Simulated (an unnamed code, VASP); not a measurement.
## Two plane-wave programs on B2Te

```xyz
6
Lattice="4.9088 0.0000 0.0000 0.0000 4.9088 0.0000 0.0000 0.0000 4.9088" Properties=species:S:1:pos:R:3 pbc="T T T"
B     1.2272    1.2272    1.2272
B     1.2272    3.6816    3.6816
B     3.6816    3.6816    1.2272
B     3.6816    1.2272    3.6816
Te    0.0000    0.0000    0.0000
Te    2.4544    2.4544    2.4544
```

Alike in both runs: functional PBE; k mesh 4 × 4 × 4; occupations gaussian, width 0.1 eV; no spin polarisation.

The unnamed code relaxed the structure, and its values are those at the end. VASP's run is a single point on that final structure, the one shown.

|  | VASP | unnamed code |
| --- | --- | --- |
| version | VASP 6.6.1 | unnamed code |
| potentials or method | VASP PAW PBE potentials, release 64 (B, Te) | scalar-relativistic, plane waves, PAW |
| plane-wave cutoff (eV) | 500 | 420 |
| valence electrons in the cell | 24 | 44 |

```csv
,VASP,unnamed code,unnamed code less VASP
gap on the k mesh at the Fermi level (eV),none,none,-
pressure (GPa),0.3,0.1,-0.27
```

A gap of «none» marks a metal or a gap that the smearing closes. VASP's potentials hold 24 valence electrons a cell and the unnamed code's 44, so a difference there can come from the potentials and not from the codes.

Spin-orbit coupling is off throughout.

Cost of the runs:

- unnamed code: 13 s of wall time on 1 thread of an Intel Xeon Platinum 8259CL (Skylake/Cascade Lake), started by `dft run input.yaml --threads 1 --pin off --max-ram 2560MiB --backend cpu --events-out ev --progress --plain --runs-dir out`.

Each run was timed once on a shared host, so it is rough. The unnamed code's time covers its whole relaxation, of 5 steps. The unnamed code was a development build.
